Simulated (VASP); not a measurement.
# NiO2 (C2/m) in VASP: a series of runs, part 3 of 4

VASP 6.6.1. Earlier steps stand in the parts before.

## (5) Single point, r2SCAN (10.88 Å³/atom)

This run uses another cell than the first one, of 10.88 Å³/atom.

POSCAR reads:

```
NiO2
1.0
    2.4061200039     -1.3891806384     -0.0036505125
    2.4061200039      1.3891806384     -0.0036505125
   -1.5933774026      0.0000000000      4.8850794922
Ni O
1 2
Direct
    0.0000000000      0.0000000000      0.0000000000
    0.7306701525      0.7306701525      0.1924077087
    0.2693298475      0.2693298475      0.8075922913
```

INCAR.step1 reads:

```
SYSTEM = NiO2
ALGO     = Normal         ! electronic algorithm
EDIFF    = 1E-5           ! SCF threshold, eV
ENCUT    = 660            ! plane-wave cutoff, eV
GGA      = PE             ! functional
GGA_COMPAT= .FALSE.      
ISMEAR   = 0              ! smearing method
LASPH    = .TRUE.         ! aspherical terms in the spheres
LCHARG   = .FALSE.        ! write CHGCAR
LREAL    = .FALSE.        ! projectors in reciprocal space
LWAVE    = .TRUE.         ! write WAVECAR
NBANDS   = 18             ! bands
NELM     = 120            ! most SCF steps
PREC     = Accurate       ! precision mode
SIGMA    = 0.02           ! smearing width, eV
```

INCAR.step2 reads:

```
SYSTEM = NiO2
ALGO     = Normal         ! electronic algorithm
EDIFF    = 1E-6           ! SCF threshold, eV
ENCUT    = 660            ! plane-wave cutoff, eV
GGA_COMPAT= .FALSE.      
ISIF     = 2              ! what is computed and relaxed
ISMEAR   = 0              ! smearing method
ISTART   = 1            
LASPH    = .TRUE.         ! aspherical terms in the spheres
LCHARG   = .FALSE.        ! write CHGCAR
LMIXTAU  = .TRUE.       
LREAL    = .FALSE.        ! projectors in reciprocal space
LWAVE    = .FALSE.        ! write WAVECAR
METAGGA  = R2SCAN         ! meta-GGA
NBANDS   = 18             ! bands
NELM     = 120            ! most SCF steps
PREC     = Accurate       ! precision mode
SIGMA    = 0.02           ! smearing width, eV
```

KPOINTS reads:

```
k-points
0
G
  12 12 6
  0 0 0
```

Potentials or basis: VASP PAW PBE potentials, release 64 (Ni, O).

The run is started by

```bash
cat potpaw_PBE.64/Ni/POTCAR potpaw_PBE.64/O/POTCAR > POTCAR
cp INCAR.step1 INCAR
mpirun -np 1 vasp_std > vasp.out
cp INCAR.step2 INCAR
mpirun -np 1 vasp_std > vasp.out
```

OUTCAR:

```text
SYSTEM = NiO2
   EDIFF = 1E-6
   ENCUT = 660
   ISIF = 2
   ISMEAR = 0
   ISTART = 1
   LASPH = .TRUE.
   LREAL = .FALSE.
   METAGGA = R2SCAN
   NELM = 120
   PREC = Accurate

 ion  position               nearest neighbor table
   1  0.000  0.000  0.000-   2 1.86   2 1.86   3 1.86   3 1.86   2 1.86   3 1.86
   2  0.731  0.731  0.192-   1 1.86   1 1.86   1 1.86
   3  0.269  0.269  0.808-   1 1.86   1 1.86   1 1.86

  LATTYP: Found a base centered monoclinic cell.
 ALAT       =     4.8122455463
 B/A-ratio  =     0.5773523504
 C/A-ratio  =     1.0677698437
 COS(beta)  =    -0.3115359317

  Lattice vectors:

 A1 = (   2.4061200039,  -1.3891806384,  -0.0036505125)
 A2 = (   2.4061200039,   1.3891806384,  -0.0036505125)
 A3 = (  -1.5933774026,   0.0000000000,   4.8850794922)

Analysis of symmetry for initial positions (statically):
=====================================================================
 Subroutine PRICEL returns:
 Original cell was already a primitive cell.

 Routine SETGRP: Setting up the symmetry group for a
 base centered monoclinic supercell.

 Subroutine GETGRP returns: Found  4 space group operations
 (whereof  4 operations were pure point group operations)
 out of a pool of  4 trial point group operations.

The static configuration has the point symmetry C_2h.

Analysis of symmetry for dynamics (positions and initial velocities):
=====================================================================
 Subroutine PRICEL returns:
 Original cell was already a primitive cell.

 Routine SETGRP: Setting up the symmetry group for a
 base centered monoclinic supercell.

 Subroutine GETGRP returns: Found  4 space group operations
 (whereof  4 operations were pure point group operations)
 out of a pool of  4 trial point group operations.

The dynamic configuration has the point symmetry C_2h.

 Subroutine INISYM returns: Found  4 space group operations
 (whereof  4 operations are pure point group operations),
 and found     1 'primitive' translations

----------------------------------------------------------------------------------------

                                     Primitive cell

  volume of cell :      32.6409

  direct lattice vectors                    reciprocal lattice vectors
     2.406120004 -1.389180638 -0.003650513     0.207906319 -0.359924394  0.067813273
     2.406120004  1.389180638 -0.003650513     0.207906319  0.359924394  0.067813273
    -1.593377403  0.000000000  4.885079492     0.000310728  0.000000000  0.204806310

  length of vectors
     2.778353765  2.778353765  5.138370675     0.421152285  0.421152285  0.204806546

  position of ions in fractional coordinates (direct lattice)
     0.000000000  0.000000000  0.000000000
     0.730670152  0.730670152  0.192407709
     0.269329848  0.269329848  0.807592291

  ion indices of the primitive-cell ions
   primitive index   ion index
                 1           1
                 2           2
                 3           3

----------------------------------------------------------------------------------------

 KPOINTS: k-points

Automatic generation of k-mesh.
 Grid dimensions read from file:
 generate k-points for:   12   12    6

 Generating k-lattice:

  Cartesian coordinates                     Fractional coordinates (reciprocal lattice)
     0.017325527 -0.029993700  0.005651106     0.083333333 -0.000000000  0.000000000
     0.017325527  0.029993700  0.005651106    -0.000000000  0.083333333  0.000000000
     0.000051788  0.000000000  0.034134385     0.000000000  0.000000000  0.166666667

  Length of vectors
     0.035096024  0.035096024  0.034134424

  Shift w.r.t. Gamma in fractional coordinates (k-lattice)
     0.000000000  0.000000000  0.000000000

 Subroutine IBZKPT returns following result:
 ===========================================

 Found    242 irreducible k-points:

 Following reciprocal coordinates:
            Coordinates               Weight
  0.000000  0.000000  0.000000      1.000000
  0.083333  0.000000 -0.000000      4.000000
  0.166667  0.000000  0.000000      4.000000
  0.250000 -0.000000  0.000000      4.000000
  0.333333  0.000000 -0.000000      4.000000
  0.416667 -0.000000  0.000000      4.000000
[... 16 lines left out ...]
  0.500000  0.166667 -0.000000      4.000000
 -0.416667  0.166667  0.000000      4.000000
 [... further k-points ...]
   k-points           NKPTS =    242   k-points in BZ     NKDIM =    242   number of bands    NBANDS=     18
   number of dos      NEDOS =    301   number of ions     NIONS =      3
   total plane-waves  NPLWV =  27648
   dimension x,y,z NGX =    24 NGY =   24 NGZ =   48
   dimension x,y,z NGXF=    48 NGYF=   48 NGZF=   96
   ions per type =               1   2
   NGX,Y,Z   is equivalent  to a cutoff of  14.36, 14.36, 15.53 a.u.
   NGXF,Y,Z  is equivalent  to a cutoff of  28.72, 28.72, 31.06 a.u.
 SYSTEM =  NiO2
   PREC   = accura    normal or accurate (medium, high low for compatibility)
   ISTART =      1    job   : 0-new  1-cont  2-samecut
   ICHARG =      0    charge: 1-file 2-atom 10-const
   ISPIN  =      1    spin polarized calculation?
   LNONCOLLINEAR =      F non collinear calculations
   LSORBIT =      F    spin-orbit coupling
   LASPH  =      T    aspherical Exc in radial PAW
   ENCUT  =  660.0 eV  48.51 Ry    6.96 a.u.   5.82  5.82 10.76*2*pi/ulx,y,z
   NELM   =    120;   NELMIN=  2; NELMDL=  0     # of ELM steps
   EDIFF  = 0.1E-05   stopping-criterion for ELM
   LREAL  =      F    real-space projection
[... 7 lines left out ...]
   TEBEG  =    0.0;   TEEND  =   0.0 temperature during run
   PSTRESS=    0.0 pullay stress
   NELECT =      22.0000    total number of electrons
   NUPDOWN=      -1.0000    fix difference up-down
   EMIN   =  10.00;   EMAX   =-10.00  energy-range for DOS
   EFERMI =   0.00;   METHOD = LEGACY
   ISMEAR =     0;   SIGMA  =   0.02  broadening in eV -4-tet -1-fermi 0-gaus
   EFERMI_NEDOS =   21; number of points for ismear=-14 and -15
   IALGO  =     38    algorithm
   IMIX   =      4    mixing-type and parameters
     AMIX     =   0.40;   BMIX     =  1.00
     AMIX_MAG =   1.60;   BMIX_MAG =  1.00
  volume/ion in A,a.u.               =      10.88        73.42
  Fermi-wavevector in a.u.,A,eV,Ry     =   1.435362  2.712441 28.031602  2.060265
  Thomas-Fermi vector in A             =   2.554669
   LORBIT       =      0    0 simple, 1 ext, 2 COOP (PROOUT), +10 PAW based schemes
   METAGGA = R2SCAN    functional components
   LHFCALC =     F    Hartree Fock is set to
   AEXX    =    0.0000 exact exchange contribution
   IVDW    =     0    specifies the selected vdW correction
   LEPSILON=     F    determine dielectric tensor
   LRPA    =     F    only Hartree local field effects (RPA)
 non-spin polarized calculation
 Gauss-broadening in eV      SIGMA  =   0.02
  energy-cutoff  :      660.00
  volume of cell :       32.64
 maximum number of plane-waves:      1271
   NGX = 11   NGY = 11   NGZ = 21

 number of electron      21.9999999 magnetization

 Free energy of the ion-electron system (eV)
  ---------------------------------------------------
  ext. energy  EPLUGINS =         0.00000000
  ---------------------------------------------------
  free energy    TOTEN  =       -26.46784789 eV

  energy without entropy =      -26.46784789  energy(sigma->0) =      -26.46784789

 E-fermi :   1.6835     XC(G=0): -11.1201

 val. band max:        1.5620360558   @ k =  -0.0833   0.0833   0.5000
 cond. band min:       3.0700014474   @ k =   0.2500   0.2500   0.5000
 fundamental gap:      1.5079653916
 Fermi energy:         1.6834878597

 k-point     1 :       0.0000    0.0000    0.0000
  band No.  band energies     occupation
      1     -18.8654      2.00000
      2     -16.4414      2.00000
      3      -4.1332      2.00000
      4      -3.8629      2.00000
      5      -3.8628      2.00000
      6      -0.7243      2.00000
[... 10 lines left out ...]
     17      22.9215      0.00000
     18      22.9223      0.00000
[... 463 lines left out ...]
 k-point    24 :      -0.4167    0.1667    0.0000
  band No.  band energies     occupation
      1     -16.8982      2.00000
      2     -16.8142      2.00000
      3      -4.6366      2.00000
      4      -3.7023      2.00000
      5      -2.4126      2.00000
      6      -2.1361      2.00000
[... 10 lines left out ...]
     17      18.7390      0.00000
     18      19.8743      0.00000

 [... further k-points ...]

------------------------ aborting loop because EDIFF is reached ----------------------------------------

  FORCE on cell =-STRESS in cart. coord.  units (eV):
  Direction    XX          YY          ZZ          XY          YZ          ZX
  --------------------------------------------------------------------------------------
  -------------------------------------------------------------------------------------
  Total        0.1425334      0.1428637     -0.0036291      0.0000000      0.0000000     -0.0001355
  in kB        6.9962394      7.0124516     -0.1781338      0.0000000      0.0000000     -0.0066511
  external PRESSURE =       4.6101857 kB  Pullay stress =       0.0000000 kB

 VOLUME and BASIS-vectors are now :
 -----------------------------------------------------------------------------
  energy-cutoff  :      660.00
  volume of cell :       32.64
      direct lattice vectors                 reciprocal lattice vectors
     2.406120004 -1.389180638 -0.003650513     0.207906319 -0.359924394  0.067813273
     2.406120004  1.389180638 -0.003650513     0.207906319  0.359924394  0.067813273
    -1.593377403  0.000000000  4.885079492     0.000310728  0.000000000  0.204806310

 POSITION                                       TOTAL-FORCE (eV/Angst)
 -----------------------------------------------------------------------------------
      0.00000      0.00000      0.00000         0.000000      0.000000      0.000000
      3.20958      0.00000      0.93459         0.000302      0.000000      0.122154
      0.00928      0.00000      3.94319        -0.000302      0.000000     -0.122154
 -----------------------------------------------------------------------------------
    total drift:                                0.000000     -0.000000      0.000000

  FREE ENERGIE OF THE ION-ELECTRON SYSTEM (eV)
  ---------------------------------------------------
  free  energy   TOTEN  =       -26.4678478911 eV

  energy  without entropy=      -26.4678478911  energy(sigma->0) =      -26.46784789
```

Wall time 8.8 min (1 thread of Oxide Virtual Turin-like, shared host); peak memory 0.28 GiB.

What came out:

```
Free energy            : -26.4678 eV
Pressure               : 0.5 GPa
Largest force          : 0.122 eV/Å
Band gap on the k mesh : 1.51 eV (least direct gap 1.72 eV)
```

Forces on the atoms (eV/Å):
```
Ni   0.000  0.000  0.000
O    0.000  0.000  0.122
O    0.000  0.000 -0.122
```

Caveat: the PAW data sets were made with another functional, which shifts forces and pressure a little; the run has no spin polarisation. Spin polarisation is off, so any magnetic state and its effect on volume and gap are missing.

[end of part 3 of 4]
